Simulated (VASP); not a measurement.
# InSe in VASP: single point with PBEsol+D3(BJ)

Aim: the single point of InSe with PBEsol+D3(BJ).

All numbers are computed with VASP 6.6.1; they aren't measurements. Logs are shortened: lines on timing, memory, paths and dates and some standing lists are left out, and cuts for length are marked.

### 1 The cell of the first run

The cell holds a sheet with vacuum, 4 atoms: a = 3.950 Å, b = 3.950 Å, c = 34.520 Å, α = 90.00°, β = 90.00°, γ = 120.00°.

### 2 Single point, PBEsol+D3(BJ)

File INCAR:

```
PREC = Accurate ; ENCUT = 400
EDIFF = 1E-6 ; ISMEAR = 0
SIGMA = 0.03 ; LREAL = False
LASPH = True ; NELM = 120
ALGO = Normal ; ISIF = 2
LWAVE = False ; LCHARG = True
LDIPOL = True ; IDIPOL = 3
DIPOL = 0.5 0.5 0.280 ; GGA = PS
IVDW = 12 ; LELF = True
LVHAR = True ; LVACPOTAV = True
NBANDS = 27 ; GGA_COMPAT = False
NELMDL = -8
```

File KPOINTS:

```
Automatic mesh
0
Gamma
  12 12 1
```

File POSCAR:

```
InSe
1.0
    3.9499756431      0.0000000000      0.0000000000
   -1.9749878216      3.4207792513      0.0000000000
    0.0000000000      0.0000000000     34.5200000026
Se In
2 2
Direct
    0.6666666667      0.3333333333      0.2028584089
    0.6666666667      0.3333333333      0.3579758900
    0.3333333333      0.6666666667      0.2405375233
    0.3333333333      0.6666666667      0.3202967756
```

Potentials or basis: VASP PAW PBE potentials, release 64 (Se, In_d).

Launch:

```sh
> cat potpaw_PBE.64/Se/POTCAR potpaw_PBE.64/In_d/POTCAR > POTCAR
> mpirun -np 1 vasp_std > vasp.out
```

OUTCAR:

```text
PREC = Accurate
   ENCUT = 400
   EDIFF = 1E-6
   ISMEAR = 0
   LREAL = False
   LASPH = True
   NELM = 120
   ISIF = 2
   GGA = PS
   IVDW = 12
   NELMDL = -8
 IVDW          = 12

 ion  position               nearest neighbor table
   1  0.667  0.333  0.203-   3 2.63   3 2.63   3 2.63
   2  0.667  0.333  0.358-   4 2.63   4 2.63   4 2.63
   3  0.333  0.667  0.241-   1 2.63   1 2.63   1 2.63   4 2.75
   4  0.333  0.667  0.320-   2 2.63   2 2.63   2 2.63   3 2.75

  LATTYP: Found a hexagonal cell.
 ALAT       =     3.9499756431
 C/A-ratio  =     8.7392943961

  Lattice vectors:

 A1 = (   3.9499756431,   0.0000000000,   0.0000000000)
 A2 = (  -1.9749878216,   3.4207792513,   0.0000000000)
 A3 = (   0.0000000000,   0.0000000000,  34.5200000026)

Analysis of symmetry for initial positions (statically):
=====================================================================
 Subroutine PRICEL returns:
 Original cell was already a primitive cell.

 Routine SETGRP: Setting up the symmetry group for a
 hexagonal supercell.

 Subroutine GETGRP returns: Found 12 space group operations
 (whereof  6 operations were pure point group operations)
 out of a pool of 24 trial point group operations.

The static configuration has the point symmetry C_3v.
 The point group associated with its full space group is D_3h.

Analysis of symmetry for dynamics (positions and initial velocities):
=====================================================================
 Subroutine PRICEL returns:
 Original cell was already a primitive cell.

 Routine SETGRP: Setting up the symmetry group for a
 hexagonal supercell.

 Subroutine GETGRP returns: Found 12 space group operations
 (whereof  6 operations were pure point group operations)
 out of a pool of 24 trial point group operations.

The dynamic configuration has the point symmetry C_3v.
 The point group associated with its full space group is D_3h.

 Subroutine INISYM returns: Found 12 space group operations
 (whereof  6 operations are pure point group operations),
 and found     1 'primitive' translations

----------------------------------------------------------------------------------------

                                     Primitive cell

  volume of cell :     466.4341

  direct lattice vectors                    reciprocal lattice vectors
     3.949975643  0.000000000  0.000000000     0.253166118  0.146165526  0.000000000
    -1.974987822  3.420779251  0.000000000     0.000000000  0.292331053  0.000000000
     0.000000000  0.000000000 34.520000003     0.000000000  0.000000000  0.028968714

  length of vectors
     3.949975643  3.949975643 34.520000003     0.292331053  0.292331053  0.028968714
[... 87 lines left out ...]
   POTIM  = 0.5000    time-step for ionic-motion
   TEBEG  =    0.0;   TEEND  =   0.0 temperature during run
   PSTRESS=    0.0 pullay stress
   NELECT =      38.0000    total number of electrons
   NUPDOWN=      -1.0000    fix difference up-down
   EMIN   =  10.00;   EMAX   =-10.00  energy-range for DOS
   EFERMI =   0.00;   METHOD = LEGACY
   ISMEAR =     0;   SIGMA  =   0.03  broadening in eV -4-tet -1-fermi 0-gaus
   EFERMI_NEDOS =   21; number of points for ismear=-14 and -15
   IALGO  =     38    algorithm
   IMIX   =      4    mixing-type and parameters
     AMIX     =   0.40;   BMIX     =  1.00
     AMIX_MAG =   1.60;   BMIX_MAG =  1.00
  volume/ion in A,a.u.               =     116.61       786.91
  Fermi-wavevector in a.u.,A,eV,Ry     =   0.709696  1.341132  6.852833  0.503669
  Thomas-Fermi vector in A             =   1.796347
   LORBIT       =      0    0 simple, 1 ext, 2 COOP (PROOUT), +10 PAW based schemes
   GGA     = PS    functional components
   LHFCALC =     F    Hartree Fock is set to
   AEXX    =    0.0000 exact exchange contribution
   IVDW    =    12    specifies the selected vdW correction
   LEPSILON=     F    determine dielectric tensor
   LRPA    =     F    only Hartree local field effects (RPA)
 non-spin polarized calculation
 Gauss-broadening in eV      SIGMA  =   0.03
  energy-cutoff  :      400.00
  volume of cell :      466.43
 maximum number of plane-waves:      8539
 NGX is ok and might be reduce to    28

 dipolmoment           0.000000      0.000000     -0.000005 electrons x Angstroem

 number of electron      38.0000009 magnetization

 dipolmoment           0.000000      0.000000      0.000004 electrons x Angstroem

 Free energy of the ion-electron system (eV)
  ---------------------------------------------------
  ext. energy  EPLUGINS =         0.00000000
  ---------------------------------------------------
  free energy    TOTEN  =       -15.54771925 eV

  energy without entropy =      -15.54771925  energy(sigma->0) =      -15.54771925

 E-fermi :  -3.5540     XC(G=0):  -2.5375

 val. band max:       -3.7590030875   @ k =   0.1667   0.0000   0.0000
 cond. band min:      -1.9241333561   @ k =   0.0000   0.0000   0.0000
 fundamental gap:      1.8348697314
 Fermi energy:        -3.5540297831

 k-point     1 :       0.0000    0.0000    0.0000
  band No.  band energies     occupation
      1     -17.6899      2.00000
      2     -17.4814      2.00000
      3     -17.4814      2.00000
      4     -17.3862      2.00000
      5     -17.3862      2.00000
      6     -17.3772      2.00000
[... 559 lines left out ...]
     26       4.1366      0.00000
     27       4.4281      0.00000

------------------------ aborting loop because EDIFF is reached ----------------------------------------

 Edisp (eV)   -0.83411

 E8    (eV) :    -0.5867

  FORCE on cell =-STRESS in cart. coord.  units (eV):
  Direction    XX          YY          ZZ          XY          YZ          ZX
  --------------------------------------------------------------------------------------
  -------------------------------------------------------------------------------------
  Total       0.02453     0.02453     0.01068    -0.00000     0.00000     0.00000
  in kB       0.08425     0.08425     0.03667    -0.00000     0.00000     0.00000
  external pressure =        0.07 kB  Pullay stress =        0.00 kB

 VOLUME and BASIS-vectors are now :
 -----------------------------------------------------------------------------
  energy-cutoff  :      400.00
  volume of cell :      466.43
      direct lattice vectors                 reciprocal lattice vectors
     3.949975643  0.000000000  0.000000000     0.253166118  0.146165526  0.000000000
    -1.974987822  3.420779251  0.000000000     0.000000000  0.292331053  0.000000000
     0.000000000  0.000000000 34.520000003     0.000000000  0.000000000  0.028968714

 POSITION                                       TOTAL-FORCE (eV/Angst)
 -----------------------------------------------------------------------------------
      1.97499      1.14026      7.00267        -0.000000      0.000000     -0.020835
      1.97499      1.14026     12.35733        -0.000000      0.000000      0.020835
     -0.00000      2.28052      8.30336         0.000000     -0.000000      0.019984
     -0.00000      2.28052     11.05664         0.000000     -0.000000     -0.019984
 -----------------------------------------------------------------------------------
    total drift:                                0.000001     -0.000000     -0.000059

  FREE ENERGIE OF THE ION-ELECTRON SYSTEM (eV)
  ---------------------------------------------------
  free  energy   TOTEN  =       -16.3818273647 eV

  energy  without entropy=      -16.3818273647  energy(sigma->0) =      -16.38182736

 vacuum level on the upper side and lower side of the slab         2.298         2.298
```

OSZICAR:

```text
N       E                     dE             d eps       ncg     rms          rms(c)
DAV:   1     0.269417116629E+03    0.26942E+03   -0.13414E+04  1210   0.883E+02
DAV:   2     0.140492786456E+02   -0.25537E+03   -0.25122E+03  1227   0.255E+02
DAV:   3    -0.150737860178E+02   -0.29123E+02   -0.28952E+02  1369   0.110E+02
DAV:   4    -0.159963829647E+02   -0.92260E+00   -0.92135E+00  1259   0.241E+01
[... 16 lines left out ...]
DAV:  21    -0.155477053753E+02   -0.24392E-04   -0.69917E-07   953   0.255E-03    0.122E-03
DAV:  22    -0.155477128595E+02   -0.74841E-05   -0.27322E-07   939   0.193E-03    0.771E-04
DAV:  23    -0.155477165334E+02   -0.36739E-05   -0.82136E-08   917   0.112E-03    0.466E-04
DAV:  24    -0.155477186679E+02   -0.21345E-05   -0.49149E-08   871   0.980E-04    0.281E-04
DAV:  25    -0.155477192463E+02   -0.57843E-06   -0.59906E-09   824   0.397E-04
   1 F= -.16381827E+02 E0= -.16381827E+02  d E =-.518918E-23
```

It took 7.5 min on 1 thread of Intel Xeon 8481C, shared host; peak memory 0.52 GiB.

What came out:

```yaml
Free_energy: -16.3818 eV
Largest_force: 0.021 eV/Å
Band_gap_on_the_k_mesh: 1.83 eV (least direct gap 1.92 eV)
Dispersion_energy_per_atom: -0.209 eV
```

Forces on the atoms (eV/Å):
```
Se   0.000  0.000 -0.021
Se   0.000  0.000  0.021
In   0.000  0.000  0.020
In   0.000  0.000 -0.020
```

Caveat: the PAW data sets were made with another functional, which shifts forces and pressure a little; spin-orbit coupling is left out, which moves the levels of the heavy elements.
